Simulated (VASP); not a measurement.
ZrNbGe2: single point with PBE

ZrNbGe2:

```
CELL_PARAMETERS angstrom
1.87747 1.08396 6.31813
-1.87747 1.08396 6.31813
0.00000 -2.16792 6.31813
ATOMIC_POSITIONS crystal
Zr 0.00000 0.00000 0.00000
Nb 0.50000 0.50000 0.50000
Ge 0.24647 0.24647 0.24647
Ge 0.75353 0.75353 0.75353
```

The cell was generated, and may not be a known phase.

- Program: VASP 6.6.1
- Task: single point
- Functional: PBE
- Potentials or basis: VASP PAW PBE potentials, release 64 (Zr_sv, Nb_sv, Ge_d)
- Cutoff: 520 eV
- k mesh: 6 × 6 × 6
- Occupations: gaussian, width 0.1 eV
- Spin: no spin polarisation

| Quantity | Value |
| --- | --- |
| Pressure | 0.1 GPa |
| Largest force | 0.029 eV/Å |
| Band gap on the k mesh | zero (an odd number of electrons rules out a gap without spin polarisation) |

Forces in eV/Å, atoms in the order of the input:
```
Zr   0.000  0.000  0.000
Nb   0.000  0.000  0.000
Ge   0.000  0.000 -0.029
Ge   0.000  0.000  0.029
```

Stress tensor (GPa, compression positive):
```
 0.16  0.00  0.00
 0.00  0.16  0.00
 0.00  0.00 -0.01
```

Levels at points of the mesh, in eV from the Fermi level:
```
           k point  band 23  band 24  band 25  band 26  band 27  band 28  band 29  band 30  band 31  band 32
(0.00, 0.00, 0.00)    -2.63    -0.63    -0.45    -0.45     0.31     0.31     1.70     1.70     2.11     2.41
(0.50, 0.00, 0.00)    -2.85    -2.74    -2.01    -1.52     0.11     0.56     1.23     1.88     2.65     3.29
(0.50, 0.50, 0.00)    -2.87    -2.65    -2.18    -0.07     0.18     1.05     1.40     1.49     1.97     2.75
(0.50, 0.50, 0.50)    -2.09    -2.09    -1.23    -1.23     0.03     0.03     1.03     1.03     1.57     1.96
```

It took 2.2 min on 1 thread of Intel(R) Xeon(R) 6975P-C (Granite Rapids), with other jobs on the host, peak memory 0.4 GiB.

Caveat: an odd number of electrons without spin polarisation forces a metal; a magnetic or distorted state may lie lower.
